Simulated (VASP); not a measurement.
Wanted: the native input for a VASP 6.6.1 run.

- Task: single point
- Functional: PBE
- Potentials or basis: VASP PAW PBE potentials, release 64 (Eu, Te)
- Cutoff: 690 eV
- k mesh: 5 × 5 × 5
- Occupations: fermi-dirac, width 0.05 eV
- Spin: collinear spin, ferromagnetic start
- Starting moments: [7.0, 7.0, 7.0, 0.0] μB
- Dipole correction: no
- Second try: not_converged
- Further INCAR settings: ALGO = All; EDIFF = 1e-06; NBANDS = 40

The structure of Eu3Te lies in POSCAR:

```
Eu3Te
1.0
    5.0861766877      0.0000000000      0.0000000000
    0.0000000000      5.0861766877      0.0000000000
    0.0000000000      0.0000000000      5.0861766877
Eu Te
3 1
Direct
    0.5000000000      0.5000000000      0.0000000000
    0.5000000000      0.0000000000      0.5000000000
    0.0000000000      0.5000000000      0.5000000000
    0.0000000000      0.0000000000      0.0000000000
```

One way to write it, as run:

INCAR

```
SYSTEM = Eu3Te
PREC = Accurate
ENCUT = 690
EDIFF = 1E-6
ISMEAR = -1
SIGMA = 0.05
LREAL = .FALSE.
LASPH = .TRUE.
NELM = 300
ALGO = All
ISIF = 2
LWAVE = .FALSE.
LCHARG = .FALSE.
ISPIN = 2
MAGMOM = 7 7 7 0
LORBIT = 11
LMAXMIX = 6
GGA = PE
NBANDS = 40
GGA_COMPAT = .FALSE.
ISEARCH = 1
KPAR = 4
```

KPOINTS

```
Automatic mesh
0
G
  5 5 5
  0 0 0
```

Potentials or basis: VASP PAW PBE potentials, release 64 (Eu, Te).

Run with:

```sh
$ cat potpaw_PBE.64/Eu/POTCAR potpaw_PBE.64/Te/POTCAR > POTCAR
$ mpirun -np 4 vasp_std > vasp.out
```

It gave:

```
Pressure                                              : -0.3 GPa
Net moment                                            : 22.45 μB per cell
Site moments                                          : Eu +6.76; Te -0.08 μB
Valence electrons inside the program's atomic spheres : Eu 14.81; Te 3.35
```

It took 18 min on 4 MPI ranks on Intel(R) Xeon(R) Platinum 8375C CPU @ 2.90GHz (Ice Lake) (shared host), peak memory 0.6 GiB a rank.
